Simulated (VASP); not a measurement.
# InGaAs2 (Pmn2_1) in VASP: single point with PBEsol

Aim: the single point of InGaAs2 with PBEsol.

Everything below comes from runs of VASP 6.6.1. Logs are shortened: lines on timing, memory, paths and dates and some standing lists are left out, and cuts for length are marked.

## Step 1: The cell of the first run

Symmetry: Pmn2_1, No. 31, orthorhombic system. The conventional cell has a = 3.989 Å, b = 7.382 Å, c = 6.570 Å, α = 90.00°, β = 90.00°, γ = 90.00°. Ga (site symmetry m) has 4 As at 2.43 to 2.44 Å within 3.2 Å. In (site symmetry m) has 4 As at 2.57 to 2.62 Å within 3.4 Å. Within 3.2 Å of As (site symmetry m) lie 3 Ga at 2.43 to 2.44 Å and 1 In at 2.62 Å. Within 3.2 Å of As (site symmetry m) lie 1 Ga at 2.43 Å and 3 In at 2.57 to 2.58 Å.

## Step 2: Single point, PBEsol

Contents of INCAR:

```
SYSTEM = InGaAs2
PREC = Accurate
ENCUT = 400
EDIFF = 1E-6
ISMEAR = -1
SIGMA = 0.05
LREAL = .False.
LASPH = .True.
NELM = 120
ALGO = Normal
ISIF = 2
LWAVE = .False.
LCHARG = .False.
GGA = PS
NBANDS = 46
GGA_COMPAT = .False.
```

Contents of KPOINTS:

```
regular mesh
0
Gamma
  4 6 4
  0 0 0
```

Contents of POSCAR:

```
InGaAs2
1.0
    0.0000000000      0.0000000000      6.5704770000
    3.9889250000      0.0000002705      0.0000000000
   -0.0000005005      7.3824048792      0.0000000000
Ga In As
2 2 4
Direct
    0.9987330000      0.0000000000      0.2986210000
    0.4987500000      0.5000000000      0.1487960000
    0.9962920000      0.5000000000      0.8111870000
    0.4962610000      0.0000000000      0.6362150000
    0.3678790000      0.0000000000      0.2996630000
    0.3871020000      0.5000000000      0.8345820000
    0.8679010000      0.5000000000      0.1477440000
    0.8870830000      0.0000000000      0.6128360000
```

Potentials or basis: VASP PAW PBE potentials, release 64 (Ga_d, In_d, As).

On the command line:

```
$ cat potpaw_PBE.64/Ga_d/POTCAR potpaw_PBE.64/In_d/POTCAR potpaw_PBE.64/As/POTCAR > POTCAR
$ mpirun -np 1 vasp_std > vasp.out
```

OUTCAR:

```text
SYSTEM = InGaAs2
   PREC = Accurate
   ENCUT = 400
   EDIFF = 1E-6
   ISMEAR = -1
   LREAL = .False.
   LASPH = .True.
   NELM = 120
   ISIF = 2
   GGA = PS

 ion  position               nearest neighbor table
   1  0.999  0.000  0.299-   5 2.43   8 2.43   7 2.44   7 2.44
   2  0.499  0.500  0.149-   7 2.43   6 2.43   5 2.44   5 2.44
   3  0.996  0.500  0.811-   6 2.57   8 2.58   8 2.58   7 2.62
   4  0.496  0.000  0.636-   8 2.57   6 2.58   6 2.58   5 2.62
   5  0.368  0.000  0.300-   1 2.43   2 2.44   2 2.44   4 2.62
   6  0.387  0.500  0.835-   2 2.43   3 2.57   4 2.58   4 2.58
   7  0.868  0.500  0.148-   2 2.43   1 2.44   1 2.44   3 2.62
   8  0.887  0.000  0.613-   1 2.43   4 2.57   3 2.58   3 2.58

  LATTYP: Found a simple orthorhombic cell.
 ALAT       =     3.9889250000
 B/A-ratio  =     1.6471798793
 C/A-ratio  =     1.8507254158

  Lattice vectors:

 A1 = (  -3.9889250000,  -0.0000002705,   0.0000000000)
 A2 = (   0.0000000000,   0.0000000000,   6.5704770000)
 A3 = (  -0.0000005005,   7.3824048792,   0.0000000000)

Analysis of symmetry for initial positions (statically):
=====================================================================
 Subroutine PRICEL returns:
 Original cell was already a primitive cell.

 Routine SETGRP: Setting up the symmetry group for a
 simple orthorhombic supercell.

 Subroutine GETGRP returns: Found  2 space group operations
 (whereof  2 operations were pure point group operations)
 out of a pool of  8 trial point group operations.

The static configuration has the point symmetry C_1h.

Analysis of symmetry for dynamics (positions and initial velocities):
=====================================================================
 Subroutine PRICEL returns:
 Original cell was already a primitive cell.

 Routine SETGRP: Setting up the symmetry group for a
 simple orthorhombic supercell.

 Subroutine GETGRP returns: Found  2 space group operations
 (whereof  2 operations were pure point group operations)
 out of a pool of  8 trial point group operations.

The dynamic configuration has the point symmetry C_1h.

 Subroutine INISYM returns: Found  2 space group operations
 (whereof  2 operations are pure point group operations),
 and found     1 'primitive' translations

----------------------------------------------------------------------------------------

                                     Primitive cell

  volume of cell :     193.4865

  direct lattice vectors                    reciprocal lattice vectors
     0.000000000  0.000000000  6.570477000     0.000000000  0.000000000  0.152195952
     3.988925000  0.000000270  0.000000000     0.250694109  0.000000017  0.000000000
    -0.000000501  7.382404879  0.000000000    -0.000000009  0.135457214  0.000000000

  length of vectors
     6.570477000  3.988925000  7.382404879     0.152195952  0.250694109  0.135457214

  position of ions in fractional coordinates (direct lattice)
     0.998733000  0.000000000  0.298621000
     0.498750000  0.500000000  0.148796000
     0.996292000  0.500000000  0.811187000
     0.496261000  0.000000000  0.636215000
     0.367879000  0.000000000  0.299663000
     0.387102000  0.500000000  0.834582000
     0.867901000  0.500000000  0.147744000
     0.887083000  0.000000000  0.612836000

  ion indices of the primitive-cell ions
   primitive index   ion index
                 1           1
                 2           2
                 3           3
                 4           4
                 5           5
                 6           6
                 7           7
                 8           8

----------------------------------------------------------------------------------------

 KPOINTS: regular mesh

Automatic generation of k-mesh.
 Grid dimensions read from file:
 generate k-points for:    4    6    4

 Generating k-lattice:

  Cartesian coordinates                     Fractional coordinates (reciprocal lattice)
     0.000000000  0.000000000  0.038048988     0.250000000  0.000000000  0.000000000
     0.041782352  0.000000003  0.000000000     0.000000000  0.166666667  0.000000000
    -0.000000002  0.033864304  0.000000000     0.000000000  0.000000000  0.250000000

  Length of vectors
     0.038048988  0.041782352  0.033864304

  Shift w.r.t. Gamma in fractional coordinates (k-lattice)
     0.000000000  0.000000000  0.000000000

 Subroutine IBZKPT returns following result:
 ===========================================

 Found     40 irreducible k-points:

 Following reciprocal coordinates:
            Coordinates               Weight
  0.000000  0.000000  0.000000      1.000000
  0.250000  0.000000  0.000000      2.000000
  0.500000  0.000000  0.000000      1.000000
  0.000000  0.166667  0.000000      2.000000
  0.250000  0.166667  0.000000      4.000000
  0.500000  0.166667  0.000000      2.000000
[... 16 lines left out ...]
  0.250000 -0.333333 -0.250000      4.000000
  0.500000  0.333333  0.250000      4.000000
 [... further k-points ...]
   k-points           NKPTS =     40   k-points in BZ     NKDIM =     40   number of bands    NBANDS=     46
   number of dos      NEDOS =    301   number of ions     NIONS =      8
   total plane-waves  NPLWV =  64512
   dimension x,y,z NGX =    48 NGY =   28 NGZ =   48
   dimension x,y,z NGXF=    96 NGYF=   56 NGZF=   96
   ions per type =               2   2   4
   NGX,Y,Z   is equivalent  to a cutoff of  12.14, 11.67, 10.81 a.u.
   NGXF,Y,Z  is equivalent  to a cutoff of  24.29, 23.34, 21.62 a.u.
 SYSTEM =  InGaAs2
   PREC   = accura    normal or accurate (medium, high low for compatibility)
   ISTART =      0    job   : 0-new  1-cont  2-samecut
   ICHARG =      2    charge: 1-file 2-atom 10-const
   ISPIN  =      1    spin polarized calculation?
   LNONCOLLINEAR =      F non collinear calculations
   LSORBIT =      F    spin-orbit coupling
   LASPH  =      T    aspherical Exc in radial PAW
   ENCUT  =  400.0 eV  29.40 Ry    5.42 a.u.  10.71  6.50 12.04*2*pi/ulx,y,z
   NELM   =    120;   NELMIN=  2; NELMDL= -5     # of ELM steps
   EDIFF  = 0.1E-05   stopping-criterion for ELM
   LREAL  =      F    real-space projection
[... 7 lines left out ...]
   TEBEG  =    0.0;   TEEND  =   0.0 temperature during run
   PSTRESS=    0.0 pullay stress
   NELECT =      72.0000    total number of electrons
   NUPDOWN=      -1.0000    fix difference up-down
   EMIN   =  10.00;   EMAX   =-10.00  energy-range for DOS
   EFERMI =   0.00;   METHOD = LEGACY
   ISMEAR =    -1;   SIGMA  =   0.05  broadening in eV -4-tet -1-fermi 0-gaus
   EFERMI_NEDOS =   21; number of points for ismear=-14 and -15
   IALGO  =     38    algorithm
   IMIX   =      4    mixing-type and parameters
     AMIX     =   0.40;   BMIX     =  1.00
     AMIX_MAG =   1.60;   BMIX_MAG =  1.00
  volume/ion in A,a.u.               =      24.19       163.21
  Fermi-wavevector in a.u.,A,eV,Ry     =   1.177521  2.225193 18.865247  1.386557
  Thomas-Fermi vector in A             =   2.313866
   LORBIT       =      0    0 simple, 1 ext, 2 COOP (PROOUT), +10 PAW based schemes
   GGA     = PS    functional components
   LHFCALC =     F    Hartree Fock is set to
   AEXX    =    0.0000 exact exchange contribution
   IVDW    =     0    specifies the selected vdW correction
   LEPSILON=     F    determine dielectric tensor
   LRPA    =     F    only Hartree local field effects (RPA)
 non-spin polarized calculation
  energy-cutoff  :      400.00
  volume of cell :      193.49
 maximum number of plane-waves:      3541
 NGX is ok and might be reduce to    48
   NGX = 21   NGY = 13   NGZ = 25

 number of electron      72.0000025 magnetization

 Free energy of the ion-electron system (eV)
  ---------------------------------------------------
  ext. energy  EPLUGINS =         0.00000000
  ---------------------------------------------------
  free energy    TOTEN  =       -34.72438264 eV

  energy without entropy =      -34.72090050  energy(sigma->0) =      -34.72264157

 E-fermi :   4.7896     XC(G=0):  -9.6788

 val. band max:        4.7659144651   @ k =   0.0000   0.0000   0.0000
 cond. band min:       4.8117306540   @ k =   0.0000   0.0000   0.0000
 fundamental gap:      0.0458161889
 Fermi energy:         4.7895512767

 k-point     1 :       0.0000    0.0000    0.0000
  band No.  band energies     occupation
      1     -10.4589      2.00000
      2     -10.4258      2.00000
      3     -10.3920      2.00000
      4     -10.3653      2.00000
      5     -10.3604      2.00000
      6     -10.3424      2.00000
[... 38 lines left out ...]
     45       9.5175      0.00000
     46       9.9961      0.00000

 k-point     2 :       0.2500    0.0000    0.0000
  band No.  band energies     occupation
      1     -10.4522      2.00000
      2     -10.4287      2.00000
      3     -10.3889      2.00000
      4     -10.3703      2.00000
      5     -10.3577      2.00000
      6     -10.3449      2.00000
[... 38 lines left out ...]
     45       8.6962      0.00000
     46       9.6115      0.00000

 k-point     3 :       0.5000    0.0000    0.0000
  band No.  band energies     occupation
      1     -10.4386      2.00000
      2     -10.4386      2.00000
      3     -10.3807      2.00000
      4     -10.3807      2.00000
      5     -10.3512      2.00000
      6     -10.3512      2.00000
[... 38 lines left out ...]
     45       8.9574      0.00000
     46       8.9575      0.00000

 k-point     4 :       0.0000    0.1667    0.0000
  band No.  band energies     occupation
      1     -10.4576      2.00000
      2     -10.4287      2.00000
      3     -10.3929      2.00000
      4     -10.3695      2.00000
      5     -10.3587      2.00000
      6     -10.3410      2.00000
[... 920 lines left out ...]
     45       9.4872      0.00000
     46       9.7242      0.00000

 k-point    23 :       0.2500   -0.3333   -0.2500
  band No.  band energies     occupation
      1     -10.4549      2.00000
      2     -10.4436      2.00000
      3     -10.3884      2.00000
      4     -10.3823      2.00000
      5     -10.3469      2.00000
      6     -10.3405      2.00000
[... 38 lines left out ...]
     45       9.4871      0.00000
     46       9.7243      0.00000

 k-point    24 :       0.5000    0.3333    0.2500
  band No.  band energies     occupation
      1     -10.4474      2.00000
      2     -10.4474      2.00000
      3     -10.3846      2.00000
      4     -10.3846      2.00000
      5     -10.3453      2.00000
      6     -10.3453      2.00000
[... 38 lines left out ...]
     45       9.9147      0.00000
     46       9.9149      0.00000

 [... further k-points ...]
[... 5 lines left out ...]
  --------------------------------------------------------------------------------------
  -------------------------------------------------------------------------------------
  Total        5.0315684      0.0954796      5.7893544      0.0000003      0.0004244     -0.0000000
  in kB       41.6642274      0.7906252     47.9391236      0.0000028      0.0035142     -0.0000000
  external PRESSURE =      30.1313254 kB  Pullay stress =       0.0000000 kB

 VOLUME and BASIS-vectors are now :
 -----------------------------------------------------------------------------
  energy-cutoff  :      400.00
  volume of cell :      193.49
      direct lattice vectors                 reciprocal lattice vectors
     0.000000000  0.000000000  6.570477000     0.000000000  0.000000000  0.152195952
     3.988925000  0.000000270  0.000000000     0.250694109  0.000000017  0.000000000
    -0.000000501  7.382404879  0.000000000    -0.000000009  0.135457214  0.000000000

 POSITION                                       TOTAL-FORCE (eV/Angst)
 -----------------------------------------------------------------------------------
     -0.00000      2.20454      6.56215        -0.000000      0.009440     -0.002462
      1.99446      1.09847      3.27703         0.000000     -0.008836     -0.002477
      1.99446      5.98851      6.54611         0.000000     -0.003833     -0.006900
     -0.00000      4.69680      3.26067        -0.000000      0.003706     -0.006038
     -0.00000      2.21223      2.41714        -0.000000      0.001027      0.007984
      1.99446      6.16122      2.54344        -0.000000      0.010109      0.001407
      1.99446      1.09071      5.70252         0.000000     -0.001386      0.007034
     -0.00000      4.52420      5.82856         0.000000     -0.010228      0.001452
 -----------------------------------------------------------------------------------
    total drift:                               -0.000000      0.000048     -0.001773

  FREE ENERGIE OF THE ION-ELECTRON SYSTEM (eV)
  ---------------------------------------------------
  free  energy   TOTEN  =       -34.7243826355 eV

  energy  without entropy=      -34.7209005027  energy(sigma->0) =      -34.72264157
```

Wall time 6.5 min (1 thread of Oxide Virtual Turin-like, shared host); peak memory 0.34 GiB.

What came out:

| Item | Value |
| --- | --- |
| Free energy | -34.7244 eV |
| Pressure | 3.0 GPa |
| Largest force | 0.010 eV/Å |
| Band gap on the k mesh | 0.05 eV |

Forces on the atoms (eV/Å):
```
Ga   0.000  0.009 -0.002
Ga   0.000 -0.009 -0.002
In   0.000 -0.004 -0.007
In   0.000  0.004 -0.006
As   0.000  0.001  0.008
As   0.000  0.010  0.001
As   0.000 -0.001  0.007
As   0.000 -0.010  0.001
```

Levels at points of the mesh, in eV from the valence-band top:
| k point | band 33 | band 34 | band 35 | band 36 | band 37 | band 38 | band 39 | band 40 |
| --- | --- | --- | --- | --- | --- | --- | --- | --- |
| (0.00, 0.00, 0.00) | -1.12 | -0.49 | -0.28 | 0.00 | 0.05 | 0.05 | 1.43 | 2.48 |
| (0.50, 0.00, 0.00) | -1.28 | -1.28 | -0.59 | -0.59 | 0.87 | 0.87 | 1.36 | 1.36 |
| (0.00, 0.50, 0.00) | -2.50 | -2.50 | -2.24 | -2.24 | 2.48 | 2.48 | 3.16 | 3.16 |
| (0.50, 0.50, 0.00) | -2.24 | -2.24 | -1.61 | -1.61 | 1.93 | 1.93 | 2.34 | 2.34 |
| (0.00, 0.00, 0.50) | -1.31 | -1.23 | -0.94 | -0.22 | 1.34 | 1.88 | 2.26 | 2.73 |
| (0.50, 0.00, 0.50) | -1.83 | -1.83 | -1.02 | -1.02 | 1.68 | 1.68 | 2.53 | 2.53 |
| (0.00, 0.50, 0.50) | -2.41 | -2.41 | -1.54 | -1.54 | 0.70 | 0.70 | 1.78 | 1.78 |
| (0.50, 0.50, 0.50) | -2.32 | -2.32 | -1.96 | -1.96 | 0.80 | 0.80 | 1.22 | 1.22 |

Caveat: the cell stands under pressure; semilocal functionals underestimate gaps, and a narrow one can read as zero; the PAW data sets were made with another functional, which shifts forces and pressure a little; spin-orbit coupling is left out, which moves the levels of the heavy elements. A k mesh can miss the band edges.
